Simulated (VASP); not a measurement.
# Ga3BAs4 (Im-3m) in VASP: single point with PBE

Aim: the single point of Ga3BAs4 with PBE.

Everything below comes from runs of VASP 6.6.1. Logs are shortened: lines on timing, memory, paths and dates and some standing lists are left out, and cuts for length are marked.

### Step 1. The cell of the first run

It takes space group Im-3m (No. 229, cubic). The conventional cell has a = 6.538 Å, b = 6.538 Å, c = 6.538 Å, α = 90.00°, β = 90.00°, γ = 90.00°. Ga (site symmetry 4/mmm) has 8 As at 2.83 Å and 4 Ga at 3.27 Å and 2 B at 3.27 Å within 3.7 Å. B (site symmetry m-3m) has 8 As at 2.83 Å and 6 Ga at 3.27 Å within 3.7 Å. As (site symmetry -3m) has 6 Ga at 2.83 Å and 2 B at 2.83 Å and 6 As at 3.27 Å within 3.7 Å.

The cell was generated, and may not be a known phase.

### Step 2. Single point, PBE

Contents of INCAR:

```
SYSTEM = Ga3BAs4
PREC = Accurate
ENCUT = 500
EDIFF = 1E-6
ISMEAR = 0
SIGMA = 0.2
LREAL = .False.
LASPH = .True.
NELM = 120
ALGO = Normal
ISIF = 2
LWAVE = .False.
LCHARG = .False.
GGA = PE
NBANDS = 41
GGA_COMPAT = .False.
```

Contents of KPOINTS:

```
Automatic mesh
0
Gamma
  4 4 4
  0 0 0
```

Contents of POSCAR:

```
Ga3BAs4
1.0
   -3.2688709720      3.2688709720      3.2688709720
    3.2688709720     -3.2688709720      3.2688709720
    3.2688709720      3.2688709720     -3.2688709720
Ga B As
3 1 4
Direct
    0.0000000000      0.5000000000      0.5000000000
    0.5000000000      0.0000000000      0.5000000000
    0.5000000000      0.5000000000      0.0000000000
    0.0000000000      0.0000000000      0.0000000000
    0.5000000000      0.5000000000      0.5000000000
    0.0000000000      0.0000000000      0.5000000000
    0.0000000000      0.5000000000      0.0000000000
    0.5000000000      0.0000000000      0.0000000000
```

Potentials or basis: VASP PAW PBE potentials, release 64 (Ga_d, B, As).

Command:

```bash
$ cat potpaw_PBE.64/Ga_d/POTCAR potpaw_PBE.64/B/POTCAR potpaw_PBE.64/As/POTCAR > POTCAR
$ mpirun -np 1 vasp_std > vasp.out
```

OUTCAR:

```text
SYSTEM = Ga3BAs4
   PREC = Accurate
   ENCUT = 500
   EDIFF = 1E-6
   ISMEAR = 0
   LREAL = .False.
   LASPH = .True.
   NELM = 120
   ISIF = 2
   GGA = PE

 ion  position               nearest neighbor table
   1  0.000  0.500  0.500-   5 2.83   6 2.83   7 2.83   8 2.83   7 2.83   6 2.83   5 2.83   8 2.83

   2  0.500  0.000  0.500-   5 2.83   6 2.83   7 2.83   8 2.83   8 2.83   5 2.83   6 2.83   7 2.83

   3  0.500  0.500  0.000-   5 2.83   6 2.83   7 2.83   8 2.83   5 2.83   8 2.83   7 2.83   6 2.83

   4  0.000  0.000  0.000-
   5  0.500  0.500  0.500-   1 2.83   2 2.83   3 2.83   3 2.83   2 2.83   1 2.83
   6  0.000  0.000  0.500-   1 2.83   2 2.83   3 2.83   1 2.83   2 2.83   3 2.83
   7  0.000  0.500  0.000-   1 2.83   2 2.83   3 2.83   1 2.83   3 2.83   2 2.83
   8  0.500  0.000  0.000-   1 2.83   2 2.83   3 2.83   2 2.83   3 2.83   1 2.83

  LATTYP: Found a body centered cubic cell.
 ALAT       =     6.5377419440

  Lattice vectors:

 A1 = (  -3.2688709720,   3.2688709720,   3.2688709720)
 A2 = (   3.2688709720,  -3.2688709720,   3.2688709720)
 A3 = (   3.2688709720,   3.2688709720,  -3.2688709720)

Analysis of symmetry for initial positions (statically):
=====================================================================
 Subroutine PRICEL returns:
 Original cell was already a primitive cell.

 Routine SETGRP: Setting up the symmetry group for a
 body centered cubic supercell.

 Subroutine GETGRP returns: Found 48 space group operations
 (whereof 48 operations were pure point group operations)
 out of a pool of 48 trial point group operations.

The static configuration has the point symmetry O_h .

Analysis of symmetry for dynamics (positions and initial velocities):
=====================================================================
 Subroutine PRICEL returns:
 Original cell was already a primitive cell.

 Routine SETGRP: Setting up the symmetry group for a
 body centered cubic supercell.

 Subroutine GETGRP returns: Found 48 space group operations
 (whereof 48 operations were pure point group operations)
 out of a pool of 48 trial point group operations.

The dynamic configuration has the point symmetry O_h .

 Subroutine INISYM returns: Found 48 space group operations
 (whereof 48 operations are pure point group operations),
 and found     1 'primitive' translations

----------------------------------------------------------------------------------------

                                     Primitive cell

  volume of cell :     139.7183

  direct lattice vectors                    reciprocal lattice vectors
    -3.268870972  3.268870972  3.268870972     0.000000000  0.152958010  0.152958010
     3.268870972 -3.268870972  3.268870972     0.152958010  0.000000000  0.152958010
     3.268870972  3.268870972 -3.268870972     0.152958010  0.152958010  0.000000000

  length of vectors
     5.661850607  5.661850607  5.661850607     0.216315293  0.216315293  0.216315293

  position of ions in fractional coordinates (direct lattice)
     0.000000000  0.500000000  0.500000000
     0.500000000  0.000000000  0.500000000
     0.500000000  0.500000000  0.000000000
     0.000000000  0.000000000  0.000000000
     0.500000000  0.500000000  0.500000000
     0.000000000  0.000000000  0.500000000
     0.000000000  0.500000000  0.000000000
     0.500000000  0.000000000  0.000000000

  ion indices of the primitive-cell ions
   primitive index   ion index
                 1           1
                 2           2
                 3           3
                 4           4
                 5           5
                 6           6
                 7           7
                 8           8

----------------------------------------------------------------------------------------

 KPOINTS: Automatic mesh

Automatic generation of k-mesh.
 Grid dimensions read from file:
 generate k-points for:    4    4    4

 Generating k-lattice:

  Cartesian coordinates                     Fractional coordinates (reciprocal lattice)
     0.000000000  0.038239503  0.038239503     0.250000000  0.000000000  0.000000000
     0.038239503  0.000000000  0.038239503     0.000000000  0.250000000  0.000000000
     0.038239503  0.038239503  0.000000000     0.000000000  0.000000000  0.250000000

  Length of vectors
     0.054078823  0.054078823  0.054078823

  Shift w.r.t. Gamma in fractional coordinates (k-lattice)
     0.000000000  0.000000000  0.000000000

 Subroutine IBZKPT returns following result:
 ===========================================

 Found      8 irreducible k-points:

 Following reciprocal coordinates:
            Coordinates               Weight
  0.000000  0.000000  0.000000      1.000000
  0.250000  0.000000  0.000000     12.000000
  0.500000  0.000000  0.000000      6.000000
  0.250000  0.250000  0.000000     24.000000
  0.250000  0.250000  0.250000      2.000000
 -0.250000  0.250000  0.250000      6.000000
  0.500000  0.500000  0.250000     12.000000
  0.500000  0.500000  0.500000      1.000000
   k-points           NKPTS =      8   k-points in BZ     NKDIM =      8   number of bands    NBANDS=     41
   number of dos      NEDOS =    301   number of ions     NIONS =      8
   total plane-waves  NPLWV =  74088
   dimension x,y,z NGX =    42 NGY =   42 NGZ =   42
   dimension x,y,z NGXF=    84 NGYF=   84 NGZF=   84
   ions per type =               3   1   4
   NGX,Y,Z   is equivalent  to a cutoff of  12.33, 12.33, 12.33 a.u.
   NGXF,Y,Z  is equivalent  to a cutoff of  24.66, 24.66, 24.66 a.u.
 SYSTEM =  Ga3BAs4
   PREC   = accura    normal or accurate (medium, high low for compatibility)
   ISTART =      0    job   : 0-new  1-cont  2-samecut
   ICHARG =      2    charge: 1-file 2-atom 10-const
   ISPIN  =      1    spin polarized calculation?
   LNONCOLLINEAR =      F non collinear calculations
   LSORBIT =      F    spin-orbit coupling
   LASPH  =      T    aspherical Exc in radial PAW
   ENCUT  =  500.0 eV  36.75 Ry    6.06 a.u.  10.32 10.32 10.32*2*pi/ulx,y,z
   NELM   =    120;   NELMIN=  2; NELMDL= -5     # of ELM steps
   EDIFF  = 0.1E-05   stopping-criterion for ELM
   LREAL  =      F    real-space projection
   EDIFFG = 0.1E-04   stopping-criterion for IOM
   NSW    =      0    number of steps for IOM
   IBRION =     -1    ionic relax: 0-MD 1-quasi-New 2-CG
   NFREE  =      0    steps in history (QN), initial steepest desc. (CG)
   ISIF   =      2    stress and relaxation
   ISYM   =      2    0-nonsym 1-usesym 2-fastsym
   POTIM  = 0.5000    time-step for ionic-motion
   TEBEG  =    0.0;   TEEND  =   0.0 temperature during run
   PSTRESS=    0.0 pullay stress
   NELECT =      62.0000    total number of electrons
   NUPDOWN=      -1.0000    fix difference up-down
   EMIN   =  10.00;   EMAX   =-10.00  energy-range for DOS
   EFERMI =   0.00;   METHOD = LEGACY
   ISMEAR =     0;   SIGMA  =   0.20  broadening in eV -4-tet -1-fermi 0-gaus
   EFERMI_NEDOS =   21; number of points for ismear=-14 and -15
   IALGO  =     38    algorithm
   IMIX   =      4    mixing-type and parameters
     AMIX     =   0.40;   BMIX     =  1.00
     AMIX_MAG =   1.60;   BMIX_MAG =  1.00
  volume/ion in A,a.u.               =      17.46       117.86
  Fermi-wavevector in a.u.,A,eV,Ry     =   1.248689  2.359680 21.214533  1.559224
  Thomas-Fermi vector in A             =   2.382764
   LORBIT       =      0    0 simple, 1 ext, 2 COOP (PROOUT), +10 PAW based schemes
   GGA     = PE    functional components
   LHFCALC =     F    Hartree Fock is set to
   AEXX    =    0.0000 exact exchange contribution
   IVDW    =     0    specifies the selected vdW correction
   LEPSILON=     F    determine dielectric tensor
   LRPA    =     F    only Hartree local field effects (RPA)
 non-spin polarized calculation
 Gauss-broadening in eV      SIGMA  =   0.20
  energy-cutoff  :      500.00
  volume of cell :      139.72
 maximum number of plane-waves:      3564
 NGX is ok and might be reduce to    42

 number of electron      61.9999943 magnetization

 Free energy of the ion-electron system (eV)
  ---------------------------------------------------
  ext. energy  EPLUGINS =         0.00000000
  ---------------------------------------------------
  free energy    TOTEN  =       -29.25219937 eV

  energy without entropy =      -29.12640843  energy(sigma->0) =      -29.18930390

 E-fermi :   6.0436     XC(G=0): -10.9852

 val. band max:        5.9640031812   @ k =   0.2500   0.2500   0.0000
 cond. band min:       6.1352651490   @ k =   0.2500   0.2500   0.0000
 fundamental gap:      0.1712619678
 Fermi energy:         6.0435633248

 k-point     1 :       0.0000    0.0000    0.0000
  band No.  band energies     occupation
      1      -8.9436      2.00000
      2      -8.9436      2.00000
      3      -8.9436      2.00000
      4      -8.8726      2.00000
      5      -8.8726      2.00000
      6      -8.8230      2.00000
[... 33 lines left out ...]
     40      11.0412      0.00000
     41      13.6562      0.00000

 k-point     2 :       0.2500    0.0000    0.0000
  band No.  band energies     occupation
      1      -8.9274      2.00000
      2      -8.9156      2.00000
      3      -8.9131      2.00000
      4      -8.8670      2.00000
      5      -8.8526      2.00000
      6      -8.8149      2.00000
[... 33 lines left out ...]
     40      11.4865      0.00000
     41      12.0237      0.00000

 k-point     3 :       0.5000    0.0000    0.0000
  band No.  band energies     occupation
      1      -8.9071      2.00000
      2      -8.8632      2.00000
      3      -8.8598      2.00000
      4      -8.8593      2.00000
      5      -8.8461      2.00000
      6      -8.8453      2.00000
[... 33 lines left out ...]
     40      10.3053      0.00000
     41      10.7347      0.00000

 k-point     4 :       0.2500    0.2500    0.0000
  band No.  band energies     occupation
      1      -8.9016      2.00000
      2      -8.8767      2.00000
      3      -8.8703      2.00000
      4      -8.8538      2.00000
      5      -8.8398      2.00000
      6      -8.8307      2.00000
[... 33 lines left out ...]
     40      10.5764      0.00000
     41      10.9445      0.00000

 k-point     5 :       0.2500    0.2500    0.2500
  band No.  band energies     occupation
      1      -8.8748      2.00000
      2      -8.8535      2.00000
      3      -8.8535      2.00000
      4      -8.8535      2.00000
      5      -8.8277      2.00000
      6      -8.8277      2.00000
[... 33 lines left out ...]
     40      10.5395      0.00000
     41      10.5517      0.00000

 k-point     6 :      -0.2500    0.2500    0.2500
  band No.  band energies     occupation
      1      -8.9092      2.00000
      2      -8.8931      2.00000
      3      -8.8931      2.00000
      4      -8.8734      2.00000
      5      -8.8452      2.00000
      6      -8.8281      2.00000
[... 33 lines left out ...]
     40      10.4726      0.00000
     41      11.5611      0.00000

 k-point     7 :       0.5000    0.5000    0.2500
  band No.  band energies     occupation
      1      -8.8904      2.00000
      2      -8.8718      2.00000
      3      -8.8694      2.00000
      4      -8.8648      2.00000
      5      -8.8400      2.00000
      6      -8.8347      2.00000
[... 33 lines left out ...]
     40       9.5711      0.00000
     41       9.9904      0.00000

 k-point     8 :       0.5000    0.5000    0.5000
  band No.  band energies     occupation
      1      -8.8840      2.00000
      2      -8.8771      2.00000
      3      -8.8771      2.00000
      4      -8.8771      2.00000
      5      -8.8397      2.00000
      6      -8.8397      2.00000
[... 33 lines left out ...]
     40       9.8825      0.00000
     41       9.9338      0.00000

------------------------ aborting loop because EDIFF is reached ----------------------------------------

  FORCE on cell =-STRESS in cart. coord.  units (eV):
  Direction    XX          YY          ZZ          XY          YZ          ZX
  --------------------------------------------------------------------------------------
  -------------------------------------------------------------------------------------
  Total        0.0347964      0.0347964      0.0347964      0.0000000      0.0000000     -0.0000000
  in kB        0.3990168      0.3990168      0.3990168      0.0000000      0.0000000     -0.0000000
  external PRESSURE =       0.3990168 kB  Pullay stress =       0.0000000 kB

 VOLUME and BASIS-vectors are now :
 -----------------------------------------------------------------------------
  energy-cutoff  :      500.00
  volume of cell :      139.72
      direct lattice vectors                 reciprocal lattice vectors
    -3.268870972  3.268870972  3.268870972     0.000000000  0.152958010  0.152958010
     3.268870972 -3.268870972  3.268870972     0.152958010  0.000000000  0.152958010
     3.268870972  3.268870972 -3.268870972     0.152958010  0.152958010  0.000000000

 POSITION                                       TOTAL-FORCE (eV/Angst)
 -----------------------------------------------------------------------------------
      3.26887      0.00000      0.00000        -0.000000      0.000000      0.000000
      0.00000      3.26887      0.00000        -0.000000      0.000000     -0.000000
      0.00000      0.00000      3.26887        -0.000000      0.000000      0.000000
      0.00000      0.00000      0.00000         0.000000     -0.000000      0.000000
      1.63444      1.63444      1.63444         0.000000     -0.000000     -0.000000
      1.63444      1.63444     -1.63444         0.000000     -0.000000      0.000000
      1.63444     -1.63444      1.63444         0.000000     -0.000000      0.000000
     -1.63444      1.63444      1.63444         0.000000     -0.000000     -0.000000
 -----------------------------------------------------------------------------------
    total drift:                               -0.000000     -0.000000      0.000000

  FREE ENERGIE OF THE ION-ELECTRON SYSTEM (eV)
  ---------------------------------------------------
  free  energy   TOTEN  =       -29.2521993655 eV

  energy  without entropy=      -29.1264084320  energy(sigma->0) =      -29.18930390
```

It took 50 s on 1 thread of Intel Xeon (Emerald Rapids), shared host; peak memory 0.27 GiB.

What came out:

| Quantity | Value |
| --- | --- |
| Free energy | -29.2522 eV |
| Pressure | 0.0 GPa |
| Band gap on the k mesh | zero (bands 31 and 32 overlap by 2.23 eV) |

The gap in the log of VASP goes by the Fermi energy; the results here count the filled bands.